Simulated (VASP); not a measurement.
Set up this calculation in VASP 6.6.1, as the native input.

```yaml
Task: single point
Functional: PBE
Potentials_or_basis: VASP PAW PBE potentials, release 64 (Mg, Be, S)
Cutoff: 600 eV
k_mesh: 3 × 3 × 3
Occupations: gaussian, width 0.2 eV
Spin: no spin polarisation
Dipole_correction: no
Further_INCAR_settings: ALGO = Normal; EDIFF = 1e-06; NBANDS = 28
```

The structure of Mg2BeS5 lies in POSCAR:

```
Mg2BeS5
1.0
    4.3728318537      0.0000000000      0.0000000000
    0.0000000000      4.3728318537      0.0000000000
    0.0000000000      0.0000000000      9.6368830682
Mg Be S
2 1 5
Direct
    0.0000000000      0.0000000000      0.7627175446
    0.0000000000      0.0000000000      0.2372824554
    0.5000000000      0.5000000000      0.5000000000
    0.0000000000      0.5000000000      0.3968438880
    0.5000000000      0.0000000000      0.6031561120
    0.0000000000      0.0000000000      0.5000000000
    0.5000000000      0.5000000000      0.0000000000
    0.0000000000      0.0000000000      0.0000000000
```

The cell was generated, and may not be a known phase.

These files were run (other wordings do the same):

INCAR

```
PREC = Accurate
ENCUT = 600
EDIFF = 1E-6
ISMEAR = 0
SIGMA = 0.2
LREAL = F
LASPH = T
NELM = 120
ALGO = Normal
ISIF = 2
LWAVE = F
LCHARG = T
GGA = PE
LELF = T
LVHAR = T
NBANDS = 28
GGA_COMPAT = F
```

KPOINTS

```
regular mesh
0
Gamma
  3 3 3
```

Potentials or basis: VASP PAW PBE potentials, release 64 (Mg, Be, S).

Command:

```console
$ cat potpaw_PBE.64/Mg/POTCAR potpaw_PBE.64/Be/POTCAR potpaw_PBE.64/S/POTCAR > POTCAR
$ mpirun -np 1 vasp_std > vasp.out
```

It gave:

```json
{
 "Pressure": "0.0 GPa",
 "Largest force": "0.050 eV/Å",
 "Band gap on the k mesh": "zero (bands 18 and 19 overlap by 0.52 eV)"
}
```

Caveat: the k points lie up to 0.48 Å⁻¹ apart, too coarse for converged energies and pressures of a metal; semilocal functionals underestimate gaps, and a narrow one can read as zero.

It took 48 s on 1 thread of Intel(R) Xeon(R) Processor (Emerald Rapids), on a shared host, peak memory 0.31 GiB.
